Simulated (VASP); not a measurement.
# PtS2: single point with r2SCAN+rVV10

PtS2:

```
Pt S
1.0
    -2.34384    2.34384    5.77418
     2.34384   -2.34384    5.77418
     2.34384    2.34384   -5.77418
Pt S
2 4
Direct
  0.75000 0.25000 0.50000
  0.00000 0.00000 0.00000
  0.54817 0.04817 0.50000
  0.79817 0.79817 0.00000
  0.20183 0.20183 0.00000
  0.95183 0.45183 0.50000
```

```yaml
Program: VASP 6.6.1
Task: single point
Functional: r2SCAN
Dispersion: rVV10
Potentials_or_basis: VASP PAW PBE potentials, release 64 (Pt, S)
Cutoff: 520 eV
k_mesh: 8 × 8 × 8
Occupations: fermi-dirac, width 0.03 eV
Spin: no spin polarisation
```

```json
{"Pressure": "0.2 GPa", "Largest force": "0.009 eV/Å", "Band gap on the k mesh": "zero (bands 22 and 23 overlap by 0.37 eV)"}
```

Forces in eV/Å, atoms in the order of the input:
```
Pt   0.000  0.000  0.000
Pt   0.000  0.000  0.000
S    0.000  0.000  0.009
S    0.000  0.000  0.009
S    0.000  0.000 -0.009
S    0.000  0.000 -0.009
```

Levels at points of the mesh, in eV from the Fermi level:
```csv
k point,band 18,band 19,band 20,band 21,band 22,band 23,band 24,band 25,band 26,band 27
"(0.00, 0.00, 0.00)",-1.65,-1.07,-0.94,-0.94,-0.84,0.30,0.33,0.33,1.07,5.31
"(0.50, 0.00, 0.00)",-1.91,-1.43,-1.21,-0.48,0.03,0.15,0.33,2.74,2.78,5.55
"(0.50, 0.50, 0.00)",-2.17,-0.49,-0.49,-0.22,-0.22,2.78,2.78,2.93,2.93,7.25
"(0.50, 0.50, 0.50)",-1.66,-1.41,-1.41,-0.61,-0.61,0.42,0.42,0.55,0.55,3.97
```

Run time: 29 min on 1 thread of Intel(R) Xeon(R) Platinum 8259CL CPU @ 2.50GHz (Skylake/Cascade Lake), on a shared host, peak memory 0.93 GiB.

Caveat: the PAW data sets were made with another functional, which shifts forces and pressure a little; spin-orbit coupling is left out, which moves the levels of the heavy elements.
